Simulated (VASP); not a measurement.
# ScAl3As4 (I-43m) in VASP: relaxation of cell and atoms with PBE

Aim: the relaxation of cell and atoms of ScAl3As4 with PBE.

All numbers are computed with VASP 6.6.1; they aren't measurements. Logs are shortened: lines on timing, memory, paths and dates and some standing lists are left out, and cuts for length are marked.

**1. The cell of the first run**

The structure is cubic, space group I-43m (No. 217). The conventional cell has a = 7.110 Å, b = 7.110 Å, c = 7.110 Å, α = 90.00°, β = 90.00°, γ = 90.00°. Within 2.8 Å of Sc (site symmetry -43m) lie 4 As at 2.11 Å. Al (site symmetry -42m) has 8 As at 2.90 to 3.52 Å and 2 Sc at 3.56 Å and 4 Al at 3.56 Å within 3.8 Å. As (site symmetry 3m) has 1 Sc at 2.11 Å and 3 Al at 2.90 Å within 3.0 Å.

The cell was generated, and may not be a known phase.

**2. Relaxation of cell and atoms, PBE**

INCAR

```
  PREC = Accurate
  ENCUT = 500
  EDIFF = 1E-7
  ISMEAR = 0
  SIGMA = 0.2
  LREAL = F
  LASPH = T
  NELM = 120
  ALGO = Normal
  ISIF = 3
  LWAVE = F
  LCHARG = F
  GGA = PE
  IBRION = 2
  NSW = 36
  EDIFFG = -0.08
  GGA_COMPAT = F
  NELMIN = 4
```

KPOINTS

```
Automatic mesh
0
Gamma
  3 3 3
```

POSCAR

```
ScAl3As4
1.0
   -3.5551128900      3.5551128900      3.5551128900
    3.5551128900     -3.5551128900      3.5551128900
    3.5551128900      3.5551128900     -3.5551128900
Sc Al As
1 3 4
Direct
    0.0000000000      0.0000000000      0.0000000000
    0.0000000000      0.5000000000      0.5000000000
    0.5000000000      0.0000000000      0.5000000000
    0.5000000000      0.5000000000      0.0000000000
    0.3421707700      0.0000000000      0.0000000000
    0.0000000000      0.3421707700      0.0000000000
    0.0000000000      0.0000000000      0.3421707700
    0.6578292300      0.6578292300      0.6578292300
```

Potentials or basis: VASP PAW PBE potentials, release 64 (Sc_sv, Al, As).

Started as:

```bash
cat potpaw_PBE.64/Sc_sv/POTCAR potpaw_PBE.64/Al/POTCAR potpaw_PBE.64/As/POTCAR > POTCAR
mpirun -np 1 vasp_std > vasp.out
```

OUTCAR:

```text
PREC = Accurate
   ENCUT = 500
   EDIFF = 1E-7
   ISMEAR = 0
   LREAL = F
   LASPH = T
   NELM = 120
   ISIF = 3
   GGA = PE
   IBRION = 2
   NSW = 36
   EDIFFG = -0.08
   NELMIN = 4

 ion  position               nearest neighbor table
   1  0.000  0.000  0.000-   5 2.11   6 2.11   7 2.11   8 2.11
   2  0.000  0.500  0.500-   5 2.90   8 2.90   6 2.90   7 2.90
   3  0.500  0.000  0.500-   6 2.90   8 2.90   5 2.90   7 2.90
   4  0.500  0.500  0.000-   7 2.90   8 2.90   5 2.90   6 2.90
   5  0.342  0.000  0.000-   1 2.11   3 2.90   4 2.90   2 2.90
   6  0.000  0.342  0.000-   1 2.11   2 2.90   4 2.90   3 2.90
   7  0.000  0.000  0.342-   1 2.11   2 2.90   3 2.90   4 2.90
   8  0.658  0.658  0.658-   1 2.11   2 2.90   3 2.90   4 2.90

  LATTYP: Found a body centered cubic cell.
 ALAT       =     7.1102257800

  Lattice vectors:

 A1 = (  -3.5551128900,   3.5551128900,   3.5551128900)
 A2 = (   3.5551128900,  -3.5551128900,   3.5551128900)
 A3 = (   3.5551128900,   3.5551128900,  -3.5551128900)

Analysis of symmetry for initial positions (statically):
=====================================================================
 Subroutine PRICEL returns:
 Original cell was already a primitive cell.

 Routine SETGRP: Setting up the symmetry group for a
 body centered cubic supercell.

 Subroutine GETGRP returns: Found 24 space group operations
 (whereof 24 operations were pure point group operations)
 out of a pool of 48 trial point group operations.

The static configuration has the point symmetry T_d .

Analysis of symmetry for dynamics (positions and initial velocities):
=====================================================================
 Subroutine PRICEL returns:
 Original cell was already a primitive cell.

 Routine SETGRP: Setting up the symmetry group for a
 body centered cubic supercell.

 Subroutine GETGRP returns: Found 24 space group operations
 (whereof 24 operations were pure point group operations)
 out of a pool of 48 trial point group operations.

The dynamic configuration has the point symmetry T_d .

 Subroutine INISYM returns: Found 24 space group operations
 (whereof 24 operations are pure point group operations),
 and found     1 'primitive' translations

----------------------------------------------------------------------------------------

                                     Primitive cell

  volume of cell :     179.7298

[... 71 lines left out ...]
   ISTART =      0    job   : 0-new  1-cont  2-samecut
   ICHARG =      2    charge: 1-file 2-atom 10-const
   ISPIN  =      1    spin polarized calculation?
   LNONCOLLINEAR =      F non collinear calculations
   LSORBIT =      F    spin-orbit coupling
   LASPH  =      T    aspherical Exc in radial PAW
   ENCUT  =  500.0 eV  36.75 Ry    6.06 a.u.  11.23 11.23 11.23*2*pi/ulx,y,z
   NELM   =    120;   NELMIN=  4; NELMDL= -5     # of ELM steps
   EDIFF  = 0.1E-06   stopping-criterion for ELM
   LREAL  =      F    real-space projection
   EDIFFG = -.8E-01   stopping-criterion for IOM
   NSW    =     36    number of steps for IOM
   IBRION =      2    ionic relax: 0-MD 1-quasi-New 2-CG
   NFREE  =      1    steps in history (QN), initial steepest desc. (CG)
   ISIF   =      3    stress and relaxation
   ISYM   =      2    0-nonsym 1-usesym 2-fastsym
   POTIM  = 0.5000    time-step for ionic-motion
   TEBEG  =    0.0;   TEEND  =   0.0 temperature during run
   PSTRESS=    0.0 pullay stress
   NELECT =      40.0000    total number of electrons
   NUPDOWN=      -1.0000    fix difference up-down
   EMIN   =  10.00;   EMAX   =-10.00  energy-range for DOS
   EFERMI =   0.00;   METHOD = LEGACY
   ISMEAR =     0;   SIGMA  =   0.20  broadening in eV -4-tet -1-fermi 0-gaus
   EFERMI_NEDOS =   21; number of points for ismear=-14 and -15
   IALGO  =     38    algorithm
   IMIX   =      4    mixing-type and parameters
     AMIX     =   0.40;   BMIX     =  1.00
     AMIX_MAG =   1.60;   BMIX_MAG =  1.00
  volume/ion in A,a.u.               =      22.47       151.61
  Fermi-wavevector in a.u.,A,eV,Ry     =   0.992098  1.874794 13.391661  0.984259
  Thomas-Fermi vector in A             =   2.123886
   LORBIT       =      0    0 simple, 1 ext, 2 COOP (PROOUT), +10 PAW based schemes
   GGA     = PE    functional components
   LHFCALC =     F    Hartree Fock is set to
   AEXX    =    0.0000 exact exchange contribution
   IVDW    =     0    specifies the selected vdW correction
   LEPSILON=     F    determine dielectric tensor
   LRPA    =     F    only Hartree local field effects (RPA)
 conjugate gradient relaxation of ions
 non-spin polarized calculation
 Gauss-broadening in eV      SIGMA  =   0.20
  energy-cutoff  :      500.00
  volume of cell :      179.73
 maximum number of plane-waves:      4585
 NGX is ok and might be reduce to    48
   NGX = 23   NGY = 23   NGZ = 23

--------------------------------------- Ionic step        1  -------------------------------------------

 number of electron      39.9999992 magnetization

 Free energy of the ion-electron system (eV)
  ---------------------------------------------------
  ext. energy  EPLUGINS =         0.00000000
  ---------------------------------------------------
  free energy    TOTEN  =       -27.21373018 eV

  energy without entropy =      -27.09956107  energy(sigma->0) =      -27.15664563

------------------------ aborting loop because EDIFF is reached ----------------------------------------

  FORCE on cell =-STRESS in cart. coord.  units (eV):
  Direction    XX          YY          ZZ          XY          YZ          ZX
  --------------------------------------------------------------------------------------
  -------------------------------------------------------------------------------------
  Total       12.7308250     12.7308250     12.7308250      0.0000000      0.0000000      0.0000000
  in kB      113.4872186    113.4872186    113.4872186      0.0000000      0.0000000      0.0000000
  external PRESSURE =     113.4872186 kB  Pullay stress =       0.0000000 kB
[... 348 lines left out ...]
     24       6.4674      0.00000
     25       6.6061      0.00000

[... ionic steps 4 to 9 ...]

--------------------------------------- Ionic step       10  -------------------------------------------

 number of electron      40.0000000 magnetization

------------------------ aborting loop because EDIFF is reached ----------------------------------------
[... 79 lines left out ...]
--------------------------------------- Ionic step       12  -------------------------------------------

 number of electron      40.0000002 magnetization

 Free energy of the ion-electron system (eV)
  ---------------------------------------------------
  ext. energy  EPLUGINS =         0.00000000
  ---------------------------------------------------
  free energy    TOTEN  =       -37.79471052 eV

  energy without entropy =      -37.71366952  energy(sigma->0) =      -37.75419002

 E-fermi :   7.0821     XC(G=0): -10.5778

 val. band max:        6.8600252729   @ k =  -0.3333   0.3333   0.3333
 cond. band min:       7.0862292944   @ k =   0.3333   0.0000   0.0000
 fundamental gap:      0.2262040215
 Fermi energy:         7.0820859214
[... 145 lines left out ...]
  FREE ENERGIE OF THE ION-ELECTRON SYSTEM (eV)
  ---------------------------------------------------
  free  energy   TOTEN  =       -37.7947105215 eV

  energy  without entropy=      -37.7136695237  energy(sigma->0) =      -37.75419002

 reached required accuracy - stopping structural energy minimisation
```

Run time: 3 min. Hardware: 1 thread of Intel Xeon 6975P-C (Granite Rapids), shared host; peak memory 0.34 GiB.

Results:

```yaml
Free_energy: -37.7947 eV
Relaxed_volume: 18.06 Å³/atom
Relaxed_cell: a = 5.725 Å, b = 5.725 Å, c = 5.725 Å, α = 109.47°, β = 109.47°, γ = 109.47°
Space_group_after_relaxing_to_0.1_Å: Im-3m (No. 229)
Energy_gained_by_relaxing: 1322.6 meV/atom
Ionic_steps: 12
Pressure_after_relaxing: 0.1 GPa
Largest_force_after_relaxing: 0.049 eV/Å
Band_gap_on_the_k_mesh: zero (bands 20 and 21 overlap by 0.15 eV)
```

Forces on the atoms (eV/Å):
```
Sc   0.000  0.000  0.000
Al   0.000  0.000  0.000
Al   0.000  0.000  0.000
Al   0.000  0.000  0.000
As  -0.028  0.028  0.028
As   0.028 -0.028  0.028
As   0.028  0.028 -0.028
As  -0.028 -0.028 -0.028
```

Step by step:
| step | energy change (eV) | largest force (eV/Å) | pressure (GPa) | volume (Å³) |
| --- | --- | --- | --- | --- |
| 1 | 0.0000 | 9.8372 | 11.35 | 179.73 |
| 2 | -6.1825 | 0.0172 | -10.81 | 224.38 |
| 3 | -6.6946 | 1.1846 | -8.38 | 211.38 |
| 4 | -8.7390 | 1.1828 | -6.18 | 179.14 |
| 5 | -9.8505 | 1.3014 | 2.21 | 148.39 |
| 6 | -9.8511 | 1.3399 | 4.91 | 143.23 |
| 7 | -10.3657 | 0.5982 | 2.94 | 141.96 |
| 8 | -10.5303 | 0.1965 | 2.42 | 140.97 |
| 9 | -10.5493 | 0.0705 | 2.50 | 140.55 |
| 10 | -10.5505 | 0.0349 | 2.57 | 140.42 |
| 11 | -10.5426 | 0.0546 | -2.41 | 149.22 |
| 12 | -10.5810 | 0.0490 | 0.07 | 144.47 |

Final structure:
```yaml
crystal:
  lattice:
    - [-3.30549, 3.30549, 3.30549]
    - [3.30549, -3.30549, 3.30549]
    - [3.30549, 3.30549, -3.30549]
  atoms:
    - { symbol: Sc, position: [0.00000, 0.00000, 0.00000] }
    - { symbol: Al, position: [0.00000, 0.50000, 0.50000] }
    - { symbol: Al, position: [0.50000, 0.00000, 0.50000] }
    - { symbol: Al, position: [0.50000, 0.50000, 0.00000] }
    - { symbol: As, position: [0.49540, 0.00000, 0.00000] }
    - { symbol: As, position: [0.00000, 0.49540, 0.00000] }
    - { symbol: As, position: [0.00000, 0.00000, 0.49540] }
    - { symbol: As, position: [0.50460, 0.50460, 0.50460] }
```

Caveat: the k points lie up to 0.45 Å⁻¹ apart in the final cell; the volume moved by over 15 % at a fixed basis, so the end points are rough; semilocal functionals underestimate gaps, and a narrow one can read as zero; the relaxation stopped at a loose force limit of 0.08 eV/Å, so its end isn't a converged minimum.

The gap in the log of VASP goes by the Fermi energy; the results here count the filled bands.